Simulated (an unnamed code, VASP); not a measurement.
**SnS2 in VASP and in the unnamed code**

File INCAR:

```
ALGO     = Normal         # electronic algorithm
EDIFF    = 1E-8           # SCF threshold, eV
ENCUT    = 400            # plane-wave cutoff, eV
GGA      = PE             # functional
GGA_COMPAT= False        
ISIF     = 2              # what is computed and relaxed
ISMEAR   = -1             # smearing method
LASPH    = True           # aspherical terms in the spheres
LCHARG   = False          # write CHGCAR
LEFG     = True         
LREAL    = False          # projectors in reciprocal space
LWAVE    = False          # write WAVECAR
NBANDS   = 20             # bands
NELM     = 120            # most SCF steps
PREC     = Accurate       # precision mode
SIGMA    = 0.01           # smearing width, eV
```

Contents of KPOINTS:

```
k-points
0
Gamma
  10 10 6
```

File POSCAR:

```
SnS2
1.0
    3.6702663487      0.0000000000      0.0000000000
   -1.8351331743      3.1785438966      0.0000000000
    0.0000000000      0.0000000000      5.4940000000
Sn S
1 2
Direct
    0.0000000000      0.0000000000      0.0000000000
    0.6666666667      0.3333333333      0.2639000000
    0.3333333333      0.6666666667      0.7361000000
```

Input for the unnamed code:

```yaml
crystal:
  lattice:
    - [3.6702663487, 0.0, 0.0]
    - [-1.8351331743, 3.1785438966, 0.0]
    - [0.0, 0.0, 5.494]
  atoms:
    - { symbol: Sn, position: [0.0, 0.0, 0.0] }
    - { symbol: S, position: [0.6666666667, 0.3333333333, 0.2639] }
    - { symbol: S, position: [0.3333333333, 0.6666666667, 0.7361] }
kpoints:
  mp_grid: { grid: [10, 10, 6] }
scf:
  occupations: { method: fermi_dirac, width: 0.01 }
hamiltonian:
  xc: pbe
  pseudopotentials: { kind: all_electron, datasets: crystal }
output:
  forces: true
  stress: true
  eigenvalues: true
  efg: { contact_densities: true }
```

Change from the starting cell: equal xx and yy strain of +2 %, crystal datasets.

Alike in both runs: task electric field gradients; functional PBE; k mesh 10 × 10 × 6; occupations fermi-dirac, width 0.01 eV; no spin polarisation.

|  | VASP | unnamed code |
| --- | --- | --- |
| version | VASP 6.6.1 | unnamed code |
| potentials or method | VASP PAW PBE potentials, release 64 (Sn_d, S), cutoff 400 eV | all-electron PAW with datasets made for the crystal, scalar-relativistic |

VASP gave:

| Item | Value |
| --- | --- |
| gap on the k mesh at the Fermi level (eV) | 0.96 |
| pressure (GPa) | 4.8 |
| traceless stress, the component that is largest in VASP (GPa) | 1.26 |
| rms of the force components (eV/Å) | 0.077 |
| size of Vzz on the site where it differs most (V/Å²) | 49.7 |

Problem. Which values does the unnamed code return?

Solution. gap on the k mesh at the Fermi level (eV): 0.95; pressure (GPa): 4.9; traceless stress, the component that is largest in VASP (GPa): 1.22; rms of the force components (eV/Å): 0.079; size of Vzz on the site where it differs most (V/Å²): 51.2.

Atom by atom the forces differ by 0.002 eV/Å (rms over components). The unnamed code ran all-electron here, and VASP with PAW potentials.

Run times:

- unnamed code: 10 s of wall time on 1 thread of an Intel Xeon 6975P-C (Granite Rapids), started by `dft run input.yaml --threads 1 --pin off --max-ram 4096MiB --backend cpu --events-out ev --progress --plain --runs-dir out`.

Each time is that of a single run on a host shared with other jobs, which can slow it. A run may also have computed things that aren't shown. The unnamed code was a development build. These times show the scale of the cost.
